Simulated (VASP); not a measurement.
# CoO (Pm-3m) in VASP: a series of runs, part 2 of 3

VASP 6.6.1.

## 3. Single point, r2SCAN+U

This run uses another cell than the first one, of 7.84 Å³/atom, 1.075 times its volume.

The input, POSCAR:

```
CoO
1.0
    2.5024186096      0.0000000000      0.0000000000
    0.0000000000      2.5024186096      0.0000000000
    0.0000000000      0.0000000000      2.5024186096
Co O
1 1
Direct
    0.0000000000      0.0000000000      0.0000000000
    0.5000000000      0.5000000000      0.5000000000
```

The input, INCAR.step1:

```
SYSTEM = CoO
PREC     = Accurate       ! precision mode
ENCUT    = 520            ! plane-wave cutoff, eV
ISMEAR   = 0              ! smearing method
SIGMA    = 0.02           ! smearing width, eV
LREAL    = .False.        ! projectors in reciprocal space
LASPH    = .True.         ! aspherical terms in the spheres
NELM     = 150            ! most SCF steps
LMAXMIX  = 4              ! l up to which the mixer works
LDAU     = .True.         ! DFT+U
LDAUTYPE = 2            
LDAUL    = 2 -1           ! shell
LDAUU    = 3.32 0         ! U, eV
LDAUJ    = 0 0          
NBANDS   = 14             ! bands
GGA      = PE             ! functional
ALGO     = Normal         ! electronic algorithm
EDIFF    = 1E-4           ! SCF threshold, eV
LWAVE    = .True.         ! write WAVECAR
LCHARG   = .False.        ! write CHGCAR
```

The input, INCAR.step2:

```
SYSTEM = CoO
PREC     = Accurate       ! precision mode
ENCUT    = 520            ! plane-wave cutoff, eV
EDIFF    = 1E-6           ! SCF threshold, eV
ISMEAR   = 0              ! smearing method
SIGMA    = 0.02           ! smearing width, eV
LREAL    = .False.        ! projectors in reciprocal space
LASPH    = .True.         ! aspherical terms in the spheres
NELM     = 150            ! most SCF steps
ALGO     = Normal         ! electronic algorithm
ISIF     = 2              ! what is computed and relaxed
LWAVE    = .False.        ! write WAVECAR
LCHARG   = .False.        ! write CHGCAR
LMAXMIX  = 4              ! l up to which the mixer works
LDAU     = .True.         ! DFT+U
LDAUTYPE = 2            
LDAUL    = 2 -1           ! shell
LDAUU    = 3.32 0         ! U, eV
LDAUJ    = 0 0          
LDAUPRINT= 1            
METAGGA  = R2SCAN         ! meta-GGA
LMIXTAU  = .True.       
NBANDS   = 14             ! bands
ISTART   = 1
```

The input, KPOINTS:

```
regular mesh
0
Gamma
  10 10 10
  0 0 0
```

Potentials or basis: VASP PAW PBE potentials, release 64 (Co, O).

The run is started by

```sh
$ cat potpaw_PBE.64/Co/POTCAR potpaw_PBE.64/O/POTCAR > POTCAR
$ cp INCAR.step1 INCAR
$ mpirun -np 1 vasp_std > vasp.out
$ cp INCAR.step2 INCAR
$ mpirun -np 1 vasp_std > vasp.out
```

OUTCAR:

```text
SYSTEM = CoO
   PREC = Accurate
   ENCUT = 520
   EDIFF = 1E-6
   ISMEAR = 0
   LREAL = .False.
   LASPH = .True.
   NELM = 150
   ISIF = 2
   METAGGA = R2SCAN
   ISTART = 1

 ion  position               nearest neighbor table
   1  0.000  0.000  0.000-   2 2.17   2 2.17   2 2.17   2 2.17   2 2.17   2 2.17   2 2.17   2 2.17

   2  0.500  0.500  0.500-   1 2.17   1 2.17   1 2.17   1 2.17   1 2.17   1 2.17   1 2.17   1 2.17

  LATTYP: Found a simple cubic cell.
 ALAT       =     2.5024186096

  Lattice vectors:

 A1 = (   2.5024186096,   0.0000000000,   0.0000000000)
 A2 = (   0.0000000000,   2.5024186096,   0.0000000000)
 A3 = (   0.0000000000,   0.0000000000,   2.5024186096)

Analysis of symmetry for initial positions (statically):
=====================================================================
 Subroutine PRICEL returns:
 Original cell was already a primitive cell.

 Routine SETGRP: Setting up the symmetry group for a
 simple cubic supercell.

 Subroutine GETGRP returns: Found 48 space group operations
 (whereof 48 operations were pure point group operations)
 out of a pool of 48 trial point group operations.

The static configuration has the point symmetry O_h .

Analysis of symmetry for dynamics (positions and initial velocities):
=====================================================================
 Subroutine PRICEL returns:
 Original cell was already a primitive cell.

 Routine SETGRP: Setting up the symmetry group for a
 simple cubic supercell.

 Subroutine GETGRP returns: Found 48 space group operations
 (whereof 48 operations were pure point group operations)
 out of a pool of 48 trial point group operations.

The dynamic configuration has the point symmetry O_h .

 Subroutine INISYM returns: Found 48 space group operations
 (whereof 48 operations are pure point group operations),
 and found     1 'primitive' translations

----------------------------------------------------------------------------------------

                                     Primitive cell

  volume of cell :      15.6704

  direct lattice vectors                    reciprocal lattice vectors
     2.502418610  0.000000000  0.000000000     0.399613396  0.000000000  0.000000000
     0.000000000  2.502418610  0.000000000     0.000000000  0.399613396  0.000000000
     0.000000000  0.000000000  2.502418610     0.000000000  0.000000000  0.399613396

  length of vectors
     2.502418610  2.502418610  2.502418610     0.399613396  0.399613396  0.399613396

  position of ions in fractional coordinates (direct lattice)
     0.000000000  0.000000000  0.000000000
     0.500000000  0.500000000  0.500000000

  ion indices of the primitive-cell ions
   primitive index   ion index
                 1           1
                 2           2

----------------------------------------------------------------------------------------

 KPOINTS: regular mesh

Automatic generation of k-mesh.
 Grid dimensions read from file:
 generate k-points for:   10   10   10
[... 89 lines left out ...]
 LDA+U is selected, type is set to LDAUTYPE =  2
   angular momentum for each species LDAUL =     2   -1
   U (eV)           for each species LDAUU =   3.3  0.0
   J (eV)           for each species LDAUJ =   0.0  0.0
   METAGGA = R2SCAN    functional components
   LHFCALC =     F    Hartree Fock is set to
   AEXX    =    0.0000 exact exchange contribution
   IVDW    =     0    specifies the selected vdW correction
   LEPSILON=     F    determine dielectric tensor
   LRPA    =     F    only Hartree local field effects (RPA)
 non-spin polarized calculation
 Gauss-broadening in eV      SIGMA  =   0.02
  energy-cutoff  :      520.00
  volume of cell :       15.67
 maximum number of plane-waves:       441
 NGX is ok and might be reduce to    20
   NGX =  9   NGY =  9   NGZ =  9

atom =   1  type =  1  l = 2

 onsite density matrix

spin component  1

  0.6256 -0.0000  0.0000  0.0000  0.0000
 -0.0000  0.6256 -0.0000 -0.0000 -0.0000
  0.0000 -0.0000  0.9463  0.0000  0.0000
  0.0000 -0.0000  0.0000  0.6256  0.0000
  0.0000 -0.0000  0.0000  0.0000  0.9463

spin component  2

  0.6256 -0.0000  0.0000  0.0000  0.0000
 -0.0000  0.6256 -0.0000 -0.0000 -0.0000
  0.0000 -0.0000  0.9463  0.0000  0.0000
  0.0000 -0.0000  0.0000  0.6256  0.0000
  0.0000 -0.0000  0.0000  0.0000  0.9463

 occupancies and eigenvectors

  o =  0.6256  v =  0.0000  0.9874 -0.0000 -0.1584 -0.0000  0.0000  0.0000  0.0000  0.0000  0.0000      0.0000  0.0000  0.0000  0.0000  0.0000  0.0000  0.0000  0.0000  0.0000  0.0000
  o =  0.6256  v =  0.0000  0.0000  0.0000  0.0000  0.0000  0.0000  0.9874 -0.0000 -0.1584 -0.0000      0.0000  0.0000  0.0000  0.0000  0.0000  0.0000  0.0000  0.0000  0.0000  0.0000
  o =  0.6256  v =  0.0000 -0.1584 -0.0000 -0.9874 -0.0000  0.0000  0.0000  0.0000  0.0000  0.0000      0.0000  0.0000  0.0000  0.0000  0.0000  0.0000  0.0000  0.0000  0.0000  0.0000
  o =  0.6256  v =  0.0000  0.0000  0.0000  0.0000  0.0000  0.0000 -0.1584 -0.0000 -0.9874 -0.0000      0.0000  0.0000  0.0000  0.0000  0.0000  0.0000  0.0000  0.0000  0.0000  0.0000
  o =  0.6256  v =  0.0000  0.0000  0.0000  0.0000  0.0000  1.0000  0.0000  0.0000  0.0000  0.0000      0.0000  0.0000  0.0000  0.0000  0.0000  0.0000  0.0000  0.0000  0.0000  0.0000
  o =  0.6256  v =  1.0000  0.0000  0.0000  0.0000  0.0000  0.0000  0.0000  0.0000  0.0000  0.0000      0.0000  0.0000  0.0000  0.0000  0.0000  0.0000  0.0000  0.0000  0.0000  0.0000
  o =  0.9463  v =  0.0000 -0.0000 -0.0477 -0.0000  0.9989  0.0000  0.0000  0.0000  0.0000  0.0000      0.0000  0.0000  0.0000  0.0000  0.0000  0.0000  0.0000  0.0000  0.0000  0.0000
  o =  0.9463  v =  0.0000  0.0000  0.0000  0.0000  0.0000  0.0000 -0.0000 -0.0477 -0.0000  0.9989      0.0000  0.0000  0.0000  0.0000  0.0000  0.0000  0.0000  0.0000  0.0000  0.0000
  o =  0.9463  v =  0.0000  0.0000  0.0000  0.0000  0.0000  0.0000 -0.0000 -0.9989  0.0000 -0.0477      0.0000  0.0000  0.0000  0.0000  0.0000  0.0000  0.0000  0.0000  0.0000  0.0000
  o =  0.9463  v =  0.0000 -0.0000 -0.9989  0.0000 -0.0477  0.0000  0.0000  0.0000  0.0000  0.0000      0.0000  0.0000  0.0000  0.0000  0.0000  0.0000  0.0000  0.0000  0.0000  0.0000

 number of electron      14.9999986 magnetization

 Free energy of the ion-electron system (eV)
  ---------------------------------------------------
  ext. energy  EPLUGINS =         0.00000000
  ---------------------------------------------------
  free energy    TOTEN  =       -16.08937413 eV

  energy without entropy =      -16.08871891  energy(sigma->0) =      -16.08904652

 E-fermi :  10.2253     XC(G=0): -14.6143

 val. band max:       10.2211206711   @ k =   0.1000   0.1000   0.0000
 cond. band min:      10.2333949971   @ k =   0.4000   0.4000   0.2000
 fundamental gap:      0.0122743260
 Fermi energy:        10.2252702784

 k-point     1 :       0.0000    0.0000    0.0000
  band No.  band energies     occupation
      1     -12.5574      2.00000
      2       5.7684      2.00000
      3       5.7684      2.00000
      4       6.6985      2.00000
      5       6.6985      2.00000
      6       6.6985      2.00000
      7      10.0884      2.00000
      8      10.0884      2.00000
      9      10.0884      2.00000
     10      13.0684      0.00000
     11      27.1059      0.00000
     12      27.1059      0.00000
     13      34.3555      0.00000
     14      34.3555      0.00000
[... 377 lines left out ...]
      1     -11.4650      2.00000
      2       2.1929      2.00000
      3       5.2474      2.00000
      4       5.6924      2.00000
      5       6.6293      2.00000
      6       8.3977      2.00000
      7       9.9096      2.00000
      8      10.5559      0.00000
      9      11.0406      0.00000
     10      17.0681      0.00000
     11      24.0976      0.00000
     12      27.3876      0.00000
     13      31.2897      0.00000
     14      31.4691      0.00000

 [... further k-points ...]
[... 5 lines left out ...]
  --------------------------------------------------------------------------------------
  -------------------------------------------------------------------------------------
  Total        0.6003149      0.6003149      0.6003149      0.0000000     -0.0000000      0.0000000
  in kB       61.3775869     61.3775869     61.3775869      0.0000000     -0.0000000      0.0000000
  external PRESSURE =      61.3775869 kB  Pullay stress =       0.0000000 kB

 VOLUME and BASIS-vectors are now :
 -----------------------------------------------------------------------------
  energy-cutoff  :      520.00
  volume of cell :       15.67
      direct lattice vectors                 reciprocal lattice vectors
     2.502418610  0.000000000  0.000000000     0.399613396  0.000000000  0.000000000
     0.000000000  2.502418610  0.000000000     0.000000000  0.399613396  0.000000000
     0.000000000  0.000000000  2.502418610     0.000000000  0.000000000  0.399613396

 POSITION                                       TOTAL-FORCE (eV/Angst)
 -----------------------------------------------------------------------------------
      0.00000      0.00000      0.00000         0.000000      0.000000      0.000000
      1.25121      1.25121      1.25121         0.000000      0.000000      0.000000
 -----------------------------------------------------------------------------------
    total drift:                               -0.000000      0.000000      0.000000

  FREE ENERGIE OF THE ION-ELECTRON SYSTEM (eV)
  ---------------------------------------------------
  free  energy   TOTEN  =       -16.0893741310 eV

  energy  without entropy=      -16.0887189134  energy(sigma->0) =      -16.08904652
```

Wall time 29 s (1 thread of AMD EPYC 9R45 (Zen 5), shared host); peak memory 0.11 GiB.

Results:

```yaml
Free_energy: -16.0894 eV
Pressure: 6.1 GPa
```

Eigenvalues of the final occupation matrices:
| site | spin | trace | eigenvalues |
| --- | --- | --- | --- |
| site 1 d | 1 | 3.77 | 0.63 0.63 0.63 0.95 0.95 |
| site 1 d | 2 | 3.77 | 0.63 0.63 0.63 0.95 0.95 |

Caveat: the PAW data sets were made with another functional, which shifts forces and pressure a little; an odd number of electrons without spin polarisation forces a metal; a magnetic or distorted state may lie lower; the run has no spin polarisation; U without spin polarisation on a metal has little footing. Spin polarisation is off, so any magnetic state and its effect on volume and gap are missing.

## 4. Single point, r2SCAN+U

This run uses another cell than the first one, of 8.15 Å³/atom, 1.118 times its volume.

The input, POSCAR:

```
CoO
1.0
    2.5353006867      0.0000000000      0.0000000000
    0.0000000000      2.5353006867      0.0000000000
    0.0000000000      0.0000000000      2.5353006867
Co O
1 1
Direct
    0.0000000000      0.0000000000      0.0000000000
    0.5000000000      0.5000000000      0.5000000000
```

The input, INCAR.step1:

```
  PREC = Accurate
  ENCUT = 520
  ISMEAR = 0
  SIGMA = 0.02
  LREAL = False
  LASPH = True
  NELM = 150
  LMAXMIX = 4
  LDAU = True
  LDAUTYPE = 2
  LDAUL = 2 -1
  LDAUU = 3.32 0
  LDAUJ = 0 0
  NBANDS = 14
  GGA = PE
  ALGO = Normal
  EDIFF = 1E-4
  LWAVE = True
  LCHARG = False
```

The input, INCAR.step2:

```
  PREC = Accurate
  ENCUT = 520
  EDIFF = 1E-6
  ISMEAR = 0
  SIGMA = 0.02
  LREAL = False
  LASPH = True
  NELM = 150
  ALGO = Normal
  ISIF = 2
  LWAVE = False
  LCHARG = False
  LMAXMIX = 4
  LDAU = True
  LDAUTYPE = 2
  LDAUL = 2 -1
  LDAUU = 3.32 0
  LDAUJ = 0 0
  LDAUPRINT = 1
  METAGGA = R2SCAN
  LMIXTAU = True
  NBANDS = 14
  ISTART = 1
```

The input, KPOINTS:

```
Automatic mesh
0
Gamma
  10 10 10
```

The run is started by

```sh
$ cat potpaw_PBE.64/Co/POTCAR potpaw_PBE.64/O/POTCAR > POTCAR
$ cp INCAR.step1 INCAR
$ mpirun -np 1 vasp_std > vasp.out
$ cp INCAR.step2 INCAR
$ mpirun -np 1 vasp_std > vasp.out
```

Run time: 27 s. Hardware: 1 thread of AMD EPYC 9R45 (Zen 5), shared host; peak memory 0.11 GiB.

The run converged. Its results:

| Property | Result |
| --- | --- |
| Free energy | -16.0941 eV |
| Pressure | -3.9 GPa |

Levels at points of the mesh, in eV from the Fermi level:
| k point | band 5 | band 6 | band 7 | band 8 | band 9 | band 10 |
| --- | --- | --- | --- | --- | --- | --- |
| (0.00, 0.00, 0.00) | -3.36 | -3.36 | -0.12 | -0.12 | -0.12 | 2.51 |
| (0.50, 0.00, 0.00) | -3.83 | -0.99 | -0.01 | 1.19 | 1.19 | 8.11 |
| (0.50, 0.50, 0.00) | -2.38 | -1.02 | -0.91 | -0.91 | -0.82 | 7.61 |
| (0.50, 0.50, 0.50) | -0.77 | -0.77 | 1.55 | 1.55 | 1.55 | 8.40 |

Eigenvalues of the final occupation matrices:
```csv
site,spin,trace,eigenvalues
site 1 d,1,3.75,0.62 0.62 0.62 0.95 0.95
site 1 d,2,3.75,0.62 0.62 0.62 0.95 0.95
```

Caveat: the PAW data sets were made with another functional, which shifts forces and pressure a little; an odd number of electrons without spin polarisation forces a metal; a magnetic or distorted state may lie lower; the run has no spin polarisation; U without spin polarisation on a metal has little footing.

## 5. Single point, r2SCAN+U

This run uses another cell than the first one, of 8.38 Å³/atom, 1.150 times its volume.

The input, POSCAR:

```
CoO
1.0
    2.5593111365      0.0000000000      0.0000000000
    0.0000000000      2.5593111365      0.0000000000
    0.0000000000      0.0000000000      2.5593111365
Co O
1 1
Direct
    0.0000000000      0.0000000000      0.0000000000
    0.5000000000      0.5000000000      0.5000000000
```

The input, INCAR.step1:

```
PREC = Accurate
ENCUT = 520
ISMEAR = 0
SIGMA = 0.02
LREAL = F
LASPH = T
NELM = 150
LMAXMIX = 4
LDAU = T
LDAUTYPE = 2
LDAUL = 2 -1
LDAUU = 3.32 0
LDAUJ = 0 0
NBANDS = 14
GGA = PE
ALGO = Normal
EDIFF = 1E-4
LWAVE = T
LCHARG = F
```

The input, INCAR.step2:

```
PREC = Accurate
ENCUT = 520
EDIFF = 1E-6
ISMEAR = 0
SIGMA = 0.02
LREAL = F
LASPH = T
NELM = 150
ALGO = Normal
ISIF = 2
LWAVE = F
LCHARG = T
LMAXMIX = 4
LDAU = T
LDAUTYPE = 2
LDAUL = 2 -1
LDAUU = 3.32 0
LDAUJ = 0 0
LDAUPRINT = 1
METAGGA = R2SCAN
LMIXTAU = T
LELF = T
LVHAR = T
NBANDS = 14
ISTART = 1
```

KPOINTS is that of step 4.

The run is started by

```sh
$ cat potpaw_PBE.64/Co/POTCAR potpaw_PBE.64/O/POTCAR > POTCAR
$ cp INCAR.step1 INCAR
$ mpirun -np 1 vasp_std > vasp.out
$ cp INCAR.step2 INCAR
$ mpirun -np 1 vasp_std > vasp.out
```

It took 27 s on 1 thread of AMD EPYC 9R45 (Zen 5), shared host; peak memory 0.11 GiB.

It converged, with:

```yaml
Free_energy: -16.0742 eV
Pressure: -10.1 GPa
```

Levels at points of the mesh, in eV from the Fermi level:
| k point | band 4 | band 5 | band 6 | band 7 | band 8 | band 9 | band 10 | band 11 |
| --- | --- | --- | --- | --- | --- | --- | --- | --- |
| (0.00, 0.00, 0.00) | -3.25 | -3.25 | -3.25 | -0.11 | -0.11 | -0.11 | 2.29 | 16.49 |
| (0.50, 0.00, 0.00) | -4.15 | -3.73 | -1.01 | 0.00 | 1.15 | 1.15 | 7.89 | 9.92 |
| (0.50, 0.50, 0.00) | -3.51 | -2.30 | -1.00 | -0.86 | -0.85 | -0.85 | 7.42 | 13.18 |
| (0.50, 0.50, 0.50) | -7.48 | -0.82 | -0.82 | 1.50 | 1.50 | 1.50 | 8.32 | 8.32 |

Eigenvalues of the final occupation matrices:
```tsv
site	spin	trace	eigenvalues
site 1 d	1	3.74	0.62 0.62 0.62 0.95 0.95
site 1 d	2	3.74	0.62 0.62 0.62 0.95 0.95
```

Caveat: the PAW data sets were made with another functional, which shifts forces and pressure a little; an odd number of electrons without spin polarisation forces a metal; a magnetic or distorted state may lie lower; the run has no spin polarisation; U without spin polarisation on a metal has little footing.

[end of part 2 of 3]
